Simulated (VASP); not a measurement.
# FrI: single point with PBE

Crystal: FrI.

```
Fr I
1.0
     0.00000    4.00007    4.00007
     4.00007    0.00000    4.00007
     4.00007    4.00007    0.00000
Fr I
1 1
Direct
  0.50000 0.50000 0.50000
  0.00000 0.00000 0.00000
```

```yaml
Program: VASP 6.6.1
Task: single point
Functional: PBE
Potentials_or_basis: VASP PAW PBE potentials, release 64 (Fr_sv, I)
Cutoff: 500 eV
k_mesh: 4 × 4 × 4
Occupations: gaussian, width 0.05 eV
Spin: no spin polarisation
```

```
Pressure               : 0.0 GPa
Band gap on the k mesh : 3.52 eV
```

Levels at points of the mesh, in eV from the valence-band top:
```csv
k point,band 6,band 7,band 8,band 9,band 10,band 11
"(0.00, 0.00, 0.00)",0.00,0.00,0.00,3.52,5.75,5.75
"(0.50, 0.00, 0.00)",-0.74,-0.30,-0.30,5.93,6.19,7.52
"(0.50, 0.50, 0.00)",-0.15,-0.04,-0.04,4.56,5.45,7.20
```

It took 28 s on 1 thread of Intel Xeon 8259CL (shared host), peak memory 0.26 GiB.

Caveat: spin-orbit coupling is left out, which moves the levels of the heavy elements.
